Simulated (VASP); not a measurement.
# B2P3 (Cmmm) in VASP: relaxation of cell and atoms with PBE

Aim: the relaxation of cell and atoms of B2P3 with PBE.

Program: VASP 6.6.1. These are calculated values, not measurements. Logs are shortened: lines on timing, memory, paths and dates and some standing lists are left out, and cuts for length are marked.

### Step 1. The cell of the first run

It takes space group Cmmm (No. 65, orthorhombic). The conventional cell has a = 4.775 Å, b = 5.308 Å, c = 5.934 Å, α = 90.00°, β = 90.00°, γ = 90.00°. Within 2.6 Å of B (site symmetry mm2) lie 5 P at 1.88 to 2.59 Å and 1 B at 2.18 Å. Within 2.4 Å of P (site symmetry mmm) lie 4 P at 1.78 Å and 2 B at 1.88 Å. P (site symmetry 2/m) has 4 P at 1.78 to 2.39 Å within 2.4 Å.

The cell was generated, and may not be a known phase.

### Step 2. Relaxation of cell and atoms, PBE

Contents of INCAR:

```
PREC     = Accurate       # precision mode
ENCUT    = 1230           # plane-wave cutoff, eV
EDIFF    = 1E-7           # SCF threshold, eV
ISMEAR   = 0              # smearing method
SIGMA    = 0.1            # smearing width, eV
LREAL    = False          # projectors in reciprocal space
LASPH    = True           # aspherical terms in the spheres
NELM     = 120            # most SCF steps
ALGO     = Normal         # electronic algorithm
ISIF     = 3              # what is computed and relaxed
LWAVE    = False          # write WAVECAR
LCHARG   = False          # write CHGCAR
GGA      = PE             # functional
IBRION   = 2              # ionic algorithm
NSW      = 90             # ionic steps
EDIFFG   = -0.04          # ionic threshold
GGA_COMPAT= False        
NELMIN   = 4
```

Contents of KPOINTS:

```
Automatic mesh
0
Gamma
  6 6 4
```

Contents of POSCAR:

```
B2P3
1.0
    2.3875914100     -2.6539248000      0.0000000000
    2.3875914100      2.6539248000      0.0000000000
    0.0000000000      0.0000000000      5.9341119500
B P
2 3
Direct
    0.0000000000      0.0000000000      0.3166697300
    0.0000000000      0.0000000000      0.6833302700
    0.0000000000      0.0000000000      0.0000000000
    0.0000000000      0.5000000000      0.0000000000
    0.5000000000      0.0000000000      0.0000000000
```

Potentials or basis: VASP PAW PBE potentials, release 64 (B_h, P).

Run with:

```sh
$ cat potpaw_PBE.64/B_h/POTCAR potpaw_PBE.64/P/POTCAR > POTCAR
$ mpirun -np 1 vasp_std > vasp.out
```

OUTCAR:

```text
PREC = Accurate
   ENCUT = 1230
   EDIFF = 1E-7
   ISMEAR = 0
   LREAL = False
   LASPH = True
   NELM = 120
   ISIF = 3
   GGA = PE
   IBRION = 2
   NSW = 90
   EDIFFG = -0.04
   NELMIN = 4

 ion  position               nearest neighbor table
   1  0.000  0.000  0.317-   3 1.88
   2  0.000  0.000  0.683-   3 1.88
   3  0.000  0.000  0.000-   4 1.78   5 1.78   4 1.78   5 1.78   1 1.88   2 1.88
   4  0.000  0.500  0.000-   3 1.78   3 1.78   5 2.39   5 2.39   5 2.65   5 2.65
   5  0.500  0.000  0.000-   3 1.78   3 1.78   4 2.39   4 2.39   4 2.65   4 2.65

  LATTYP: Found a base centered orthorhombic cell.
 ALAT       =     4.7751828200
 B/A-ratio  =     1.1115489815
 C/A-ratio  =     1.2426983790

  Lattice vectors:

 A1 = (   2.3875914100,  -2.6539248000,   0.0000000000)
 A2 = (   2.3875914100,   2.6539248000,   0.0000000000)
 A3 = (   0.0000000000,   0.0000000000,   5.9341119500)

Analysis of symmetry for initial positions (statically):
=====================================================================
 Subroutine PRICEL returns:
 Original cell was already a primitive cell.

 Routine SETGRP: Setting up the symmetry group for a
 base centered orthorhombic supercell.

 Subroutine GETGRP returns: Found  8 space group operations
 (whereof  8 operations were pure point group operations)
 out of a pool of  8 trial point group operations.

The static configuration has the point symmetry D_2h.

Analysis of symmetry for dynamics (positions and initial velocities):
=====================================================================
 Subroutine PRICEL returns:
 Original cell was already a primitive cell.

 Routine SETGRP: Setting up the symmetry group for a
 base centered orthorhombic supercell.

 Subroutine GETGRP returns: Found  8 space group operations
 (whereof  8 operations were pure point group operations)
 out of a pool of  8 trial point group operations.

The dynamic configuration has the point symmetry D_2h.

 Subroutine INISYM returns: Found  8 space group operations
 (whereof  8 operations are pure point group operations),
 and found     1 'primitive' translations

----------------------------------------------------------------------------------------

                                     Primitive cell

  volume of cell :      75.2029

  direct lattice vectors                    reciprocal lattice vectors
     2.387591410 -2.653924800  0.000000000     0.209416066 -0.188400214  0.000000000
     2.387591410  2.653924800  0.000000000     0.209416066  0.188400214  0.000000000
     0.000000000  0.000000000  5.934111950     0.000000000  0.000000000  0.168517212

  length of vectors
     3.569861284  3.569861284  5.934111950     0.281690840  0.281690840  0.168517212

  position of ions in fractional coordinates (direct lattice)
     0.000000000  0.000000000  0.316669730
     0.000000000  0.000000000  0.683330270
     0.000000000  0.000000000  0.000000000
     0.000000000  0.500000000  0.000000000
     0.500000000  0.000000000  0.000000000

  ion indices of the primitive-cell ions
   primitive index   ion index
                 1           1
                 2           2
                 3           3
                 4           4
                 5           5

----------------------------------------------------------------------------------------

 KPOINTS: Automatic mesh

Automatic generation of k-mesh.
 Grid dimensions read from file:
 generate k-points for:    6    6    4

 Generating k-lattice:

  Cartesian coordinates                     Fractional coordinates (reciprocal lattice)
     0.034902678 -0.031400036  0.000000000     0.166666667  0.000000000  0.000000000
     0.034902678  0.031400036  0.000000000     0.000000000  0.166666667  0.000000000
     0.000000000  0.000000000  0.042129303     0.000000000  0.000000000  0.250000000

  Length of vectors
     0.046948473  0.046948473  0.042129303

  Shift w.r.t. Gamma in fractional coordinates (k-lattice)
     0.000000000  0.000000000  0.000000000

 Subroutine IBZKPT returns following result:
 ===========================================

 Found     39 irreducible k-points:

 Following reciprocal coordinates:
            Coordinates               Weight
  0.000000  0.000000  0.000000      1.000000
  0.166667  0.000000  0.000000      4.000000
  0.333333  0.000000  0.000000      4.000000
  0.500000  0.000000  0.000000      2.000000
  0.166667  0.166667  0.000000      2.000000
  0.333333  0.166667  0.000000      4.000000
[... 16 lines left out ...]
  0.333333  0.333333  0.250000      4.000000
  0.500000  0.333333  0.250000      8.000000
 [... further k-points ...]
   k-points           NKPTS =     39   k-points in BZ     NKDIM =     39   number of bands    NBANDS=     14
   number of dos      NEDOS =    301   number of ions     NIONS =      5
   total plane-waves  NPLWV = 123480
   dimension x,y,z NGX =    42 NGY =   42 NGZ =   70
   dimension x,y,z NGXF=    84 NGYF=   84 NGZF=  140
   ions per type =               2   3
   NGX,Y,Z   is equivalent  to a cutoff of  19.56, 19.56, 19.61 a.u.
   NGXF,Y,Z  is equivalent  to a cutoff of  39.12, 39.12, 39.22 a.u.
 SYSTEM =  unknown system
   PREC   = accura    normal or accurate (medium, high low for compatibility)
   ISTART =      0    job   : 0-new  1-cont  2-samecut
   ICHARG =      2    charge: 1-file 2-atom 10-const
   ISPIN  =      1    spin polarized calculation?
   LNONCOLLINEAR =      F non collinear calculations
   LSORBIT =      F    spin-orbit coupling
   LASPH  =      T    aspherical Exc in radial PAW
   ENCUT  = 1230.0 eV  90.40 Ry    9.51 a.u.  10.21 10.21 16.97*2*pi/ulx,y,z
   NELM   =    120;   NELMIN=  4; NELMDL= -5     # of ELM steps
   EDIFF  = 0.1E-06   stopping-criterion for ELM
   LREAL  =      F    real-space projection
   EDIFFG = -.4E-01   stopping-criterion for IOM
   NSW    =     90    number of steps for IOM
   IBRION =      2    ionic relax: 0-MD 1-quasi-New 2-CG
   NFREE  =      1    steps in history (QN), initial steepest desc. (CG)
   ISIF   =      3    stress and relaxation
   ISYM   =      2    0-nonsym 1-usesym 2-fastsym
   POTIM  = 0.5000    time-step for ionic-motion
   TEBEG  =    0.0;   TEEND  =   0.0 temperature during run
   PSTRESS=    0.0 pullay stress
   NELECT =      21.0000    total number of electrons
   NUPDOWN=      -1.0000    fix difference up-down
   EMIN   =  10.00;   EMAX   =-10.00  energy-range for DOS
   EFERMI =   0.00;   METHOD = LEGACY
   ISMEAR =     0;   SIGMA  =   0.10  broadening in eV -4-tet -1-fermi 0-gaus
   EFERMI_NEDOS =   21; number of points for ismear=-14 and -15
   IALGO  =     38    algorithm
   IMIX   =      4    mixing-type and parameters
     AMIX     =   0.40;   BMIX     =  1.00
     AMIX_MAG =   1.60;   BMIX_MAG =  1.00
  volume/ion in A,a.u.               =      15.04       101.50
  Fermi-wavevector in a.u.,A,eV,Ry     =   1.070048  2.022097 15.578700  1.145002
  Thomas-Fermi vector in A             =   2.205746
   LORBIT       =      0    0 simple, 1 ext, 2 COOP (PROOUT), +10 PAW based schemes
   GGA     = PE    functional components
   LHFCALC =     F    Hartree Fock is set to
   AEXX    =    0.0000 exact exchange contribution
   IVDW    =     0    specifies the selected vdW correction
   LEPSILON=     F    determine dielectric tensor
   LRPA    =     F    only Hartree local field effects (RPA)
 conjugate gradient relaxation of ions
 non-spin polarized calculation
 Gauss-broadening in eV      SIGMA  =   0.10
  energy-cutoff  :     1230.00
  volume of cell :       75.20
 maximum number of plane-waves:      7406
 NGX is ok and might be reduce to    42

--------------------------------------- Ionic step        1  -------------------------------------------

 number of electron      21.0000001 magnetization

 Free energy of the ion-electron system (eV)
  ---------------------------------------------------
  ext. energy  EPLUGINS =         0.00000000
  ---------------------------------------------------
  free energy    TOTEN  =       -12.55148107 eV

  energy without entropy =      -12.53402777  energy(sigma->0) =      -12.54275442

 E-fermi :   6.0204     XC(G=0):  -9.5845

 val. band max:        6.0000233128   @ k =   0.5000   0.5000   0.0000
 cond. band min:       6.0323802370   @ k =   0.3333   0.0000   0.2500
 fundamental gap:      0.0323569242
 Fermi energy:         6.0203777823

 k-point     1 :       0.0000    0.0000    0.0000
  band No.  band energies     occupation
      1     -13.8873      2.00000
      2      -4.9423      2.00000
      3      -4.8664      2.00000
      4      -3.7713      2.00000
      5      -2.0426      2.00000
      6      -0.8968      2.00000
      7       1.2785      2.00000
      8       5.9860      1.37307
      9       6.0673      0.50701
     10       6.3665      0.00000
     11       6.3786      0.00000
     12       6.6411      0.00000
     13       7.5435      0.00000
     14       7.8163      0.00000
[... 377 lines left out ...]
      1     -11.5929      2.00000
      2      -8.8285      2.00000
      3      -6.9248      2.00000
      4      -3.3357      2.00000
      5      -1.5010      2.00000
      6       0.9960      2.00000
      7       1.0861      2.00000
      8       2.3687      2.00000
      9       4.4571      2.00000
     10       5.0472      2.00000
     11       6.0415      0.76508
     12       6.9685      0.00000
     13       9.5205      0.00000
     14       9.7415      0.00000

 [... further k-points ...]

------------------------ aborting loop because EDIFF is reached ----------------------------------------

  FORCE on cell =-STRESS in cart. coord.  units (eV):
  Direction    XX          YY          ZZ          XY          YZ          ZX
  --------------------------------------------------------------------------------------
  -------------------------------------------------------------------------------------
  Total       39.0807726     48.6252123     -4.7386738      0.0000000      0.0000000      0.0000000
  in kB      832.6056858   1035.9474871   -100.9562110      0.0000000      0.0000000      0.0000000
  external PRESSURE =     589.1989873 kB  Pullay stress =       0.0000000 kB
[... 98 lines left out ...]
  FREE ENERGIE OF THE ION-ELECTRON SYSTEM (eV)
  ---------------------------------------------------
  free  energy   TOTEN  =       -21.2159026657 eV

  energy  without entropy=      -21.1896204642  energy(sigma->0) =      -21.20276156

[... ionic steps 4 to 23 ...]

--------------------------------------- Ionic step       24  -------------------------------------------

 number of electron      21.0000001 magnetization

------------------------ aborting loop because EDIFF is reached ----------------------------------------
[... 73 lines left out ...]
--------------------------------------- Ionic step       26  -------------------------------------------

 number of electron      21.0000001 magnetization

 Free energy of the ion-electron system (eV)
  ---------------------------------------------------
  ext. energy  EPLUGINS =         0.00000000
  ---------------------------------------------------
  free energy    TOTEN  =       -23.84141903 eV

  energy without entropy =      -23.82253537  energy(sigma->0) =      -23.83197720

 E-fermi :   2.9601     XC(G=0):  -8.3580

 val. band max:        2.9469320266   @ k =  -0.3333   0.1667   0.5000
 cond. band min:       2.9757943265   @ k =   0.3333   0.0000   0.0000
 fundamental gap:      0.0288622999
 Fermi energy:         2.9600694140

 k-point     1 :       0.0000    0.0000    0.0000
  band No.  band energies     occupation
      1     -11.7318      2.00000
      2      -7.1013      2.00000
      3      -4.8981      2.00000
      4      -4.7929      2.00000
      5      -3.9763      2.00000
      6      -3.3649      2.00000
      7      -1.6924      2.00000
      8      -1.3110      2.00000
      9       1.0771      2.00000
     10       3.5628      0.00000
     11       4.3883      0.00000
     12       4.4869      0.00000
     13       4.8936      0.00000
     14       5.7437      0.00000
[... 377 lines left out ...]
      1     -10.6015      2.00000
      2      -9.6205      2.00000
      3      -5.6115      2.00000
      4      -5.1854      2.00000
      5      -2.8232      2.00000
      6      -1.6064      2.00000
      7      -0.6569      2.00000
      8      -0.0259      2.00000
      9       1.4390      2.00000
     10       1.8779      2.00000
     11       2.6207      2.00000
     12       3.6222      0.00000
     13       4.6926      0.00000
     14       5.1529      0.00000

 [... further k-points ...]

------------------------ aborting loop because EDIFF is reached ----------------------------------------

  FORCE on cell =-STRESS in cart. coord.  units (eV):
  Direction    XX          YY          ZZ          XY          YZ          ZX
  --------------------------------------------------------------------------------------
  -------------------------------------------------------------------------------------
  Total        0.1470996      0.0835644     -0.1075341      0.0000000      0.0000000      0.0000000
  in kB        2.2828632      1.2968497     -1.6688407      0.0000000      0.0000000      0.0000000
  external PRESSURE =       0.6369574 kB  Pullay stress =       0.0000000 kB
[... 20 lines left out ...]
  FREE ENERGIE OF THE ION-ELECTRON SYSTEM (eV)
  ---------------------------------------------------
  free  energy   TOTEN  =       -23.8414190251 eV

  energy  without entropy=      -23.8225353677  energy(sigma->0) =      -23.83197720

 reached required accuracy - stopping structural energy minimisation
```

Run time: 33 min. Hardware: 1 thread of Intel Xeon 6975P-C (Granite Rapids), shared host; peak memory 0.44 GiB.

What came out:

| Item | Value |
| --- | --- |
| Free energy | -23.8414 eV |
| Relaxed volume | 20.65 Å³/atom |
| Relaxed cell | a = 5.030 Å, b = 5.030 Å, c = 5.057 Å, α = 90.00°, β = 90.00°, γ = 126.22° |
| Space group after relaxing (to 0.1 Å) | Cmmm (No. 65) |
| Energy gained by relaxing | 2258.0 meV/atom |
| Ionic steps | 26 |
| Pressure after relaxing | 0.1 GPa |
| Largest force after relaxing | 0.008 eV/Å |
| Band gap on the k mesh | zero (an odd number of electrons rules out a gap without spin polarisation) |

Forces on the atoms (eV/Å):
```
B    0.000  0.000  0.008
B    0.000  0.000 -0.008
P    0.000  0.000  0.000
P    0.000  0.000  0.000
P    0.000  0.000  0.000
```

Stress tensor (GPa, compression positive):
```
 0.23  0.00  0.00
 0.00  0.13  0.00
 0.00  0.00 -0.17
```

Step by step:
```
step  energy change (eV)  largest force (eV/Å)  pressure (GPa)  volume (Å³)
   1              0.0000                3.8094           58.92        75.20
   2             -8.2709                0.2192          -10.37       145.19
   3             -8.6644                1.7793           -5.55       114.73
   4             -8.7369                1.2353           -7.70       123.09
   5             -8.7370                1.3670           -7.37       121.18
   6            -10.0083                1.3952            0.97       107.62
   7            -10.0178                0.9739           -0.04       108.45
   8            -10.1780                1.4089            2.01       106.84
   9            -10.1816                1.8373            2.37       106.57
  10            -10.2540                1.9072            2.22       106.63
  11            -10.4554                2.1431            1.78       106.61
  12            -10.7693                2.9577            1.04       105.76
  13            -10.7888                4.5718            5.65       100.83
  14            -10.9555                3.7372            1.12       104.62
  15            -11.2219                1.4458           -0.17       105.07
  16            -11.2797                0.1928           -0.57       105.29
  17            -11.2798                0.2724           -0.58       105.30
  18            -11.2836                0.1480           -0.57       105.09
  19            -11.2863                0.0639           -0.55       104.71
  20            -11.2875                0.0206           -0.35       104.37
  21            -11.2885                0.0551            0.00       103.79
  22            -11.2885                0.0728            0.09       103.66
  23            -11.2892                0.0097            0.10       103.53
  24            -11.2894                0.1323            0.12       103.33
  25            -11.2898                0.0723            0.09       103.28
  26            -11.2899                0.0077            0.06       103.24
```

Final structure:
```yaml
crystal:
  lattice:
    - [2.27532, -4.48645, 0.00000]
    - [2.27532, 4.48645, 0.00000]
    - [0.00000, 0.00000, 5.05670]
  atoms:
    - { symbol: B, position: [0.00000, 0.00000, 0.34818] }
    - { symbol: B, position: [0.00000, 0.00000, 0.65182] }
    - { symbol: P, position: [0.00000, 0.00000, 0.00000] }
    - { symbol: P, position: [0.00000, 0.50000, 0.00000] }
    - { symbol: P, position: [0.50000, 0.00000, 0.00000] }
```

Caveat: the volume moved by over 15 % at a fixed basis, so the end points are rough; an odd number of electrons without spin polarisation forces a metal; a magnetic or distorted state may lie lower.

The gap in the log of VASP goes by the Fermi energy; the results here count the filled bands.